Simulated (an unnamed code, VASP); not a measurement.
**Ir in VASP and in the unnamed code**

```
Ir
1.0
     0.00000    1.93752    1.79356
     1.93752    0.00000    1.79356
     1.93752    1.93752    0.00000
Ir
1
Cartesian
  0.0000 0.0000 0.0000
```

Alike in both runs: task single point; functional LDA; k mesh 22 × 22 × 22; occupations gaussian, width 0.15 eV; no spin polarisation.

|  | VASP | unnamed code |
| --- | --- | --- |
| version | VASP 6.6.1 | unnamed code |
| potentials or method | VASP PAW LDA potentials, release 64 (Ir), cutoff 520 eV | scalar-relativistic, plane waves, PAW |
| valence electrons in the cell | 9 | 17 |

The unnamed code gave:

| Quantity | Value |
| --- | --- |
| gap on the k mesh at the Fermi level (eV) | none |
| pressure (GPa) | 13.3 |
| traceless stress, the component that is largest in VASP (GPa) | 20.60 |

Question: What did VASP give for the same quantities?

Answer: gap on the k mesh at the Fermi level (eV): none; pressure (GPa): 16.3; traceless stress, the component that is largest in VASP (GPa): 20.51.

LDA's correlation is that of Perdew and Zunger in VASP and of Perdew and Wang (1992) in the unnamed code. A gap of «none» marks a metal or a gap that the smearing closes. VASP's potentials hold 9 valence electrons a cell and the unnamed code's 17, so a difference there can come from the potentials and not from the codes.

Spin-orbit coupling is off throughout.

Cost of the runs:

- unnamed code: 8.8 s of wall time on 1 thread of an Intel Xeon Platinum 8223CL (Skylake/Cascade Lake), started by `dft run input.yaml --threads 1 --pin off --max-ram 2048MiB --backend cpu --events-out ev --progress --plain --runs-dir out`.

Each time is that of a single run on a shared host, so it is rough. A time includes anything else that the run computed. The unnamed code was a development build. These times show the scale of the cost.
